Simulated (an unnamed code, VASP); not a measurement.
# MgSe in VASP and in the unnamed code

```
Mg Se
1.0
     0.00000    2.97354    2.91407
     2.97354    0.00000    2.91407
     2.97354    2.97354    0.00000
Mg Se
1 1
Direct
  0.00000 0.00000 0.00000
  0.25000 0.25000 0.25000
```

Change from the starting cell: uniaxial_z strain -2.0%.

Alike in both runs: task single point; functional PBE; k mesh 8 × 8 × 8; occupations fermi-dirac, width 0.02 eV; no spin polarisation.

```csv
,VASP,unnamed code
version,VASP 6.6.1,unnamed code
potentials or method,"VASP PAW PBE potentials, release 64 (Mg, Se)","plane waves, PAW"
plane-wave cutoff (eV),600,420
valence electrons in the cell,8,26
```

The unnamed code gave:

```
gap on the k mesh at the Fermi level (eV)                     : 2.70
pressure (GPa)                                                : 2.2
traceless stress, the component that is largest in VASP (GPa) : 0.20
```

**Question.** Estimate VASP's values.

**Answer.** gap on the k mesh at the Fermi level (eV): 2.69; pressure (GPa): 2.1; traceless stress, the component that is largest in VASP (GPa): 0.20.

VASP's potentials hold 8 valence electrons a cell and the unnamed code's 26, so a difference there can come from the potentials and not from the codes.

Cost of the runs:

|  | VASP | unnamed code |
| --- | --- | --- |
| wall time | not given | 1.8 s |
| run on | 1 core | 2 threads |
| processor | AMD EPYC 9R45 (Zen 5) | AMD EPYC 7R13 (Zen 3) |
| launch command | `mpirun -np 1 vasp_std > vasp.out` | `dft run input.yaml --threads 2 --pin off --max-ram 29491MiB --backend cpu --events-out ev --progress --plain --runs-dir out` |

Each run was timed once on a host shared with other jobs, which can slow it. A time includes anything else that the run computed. The unnamed code was a development build. These times show the scale of the cost.
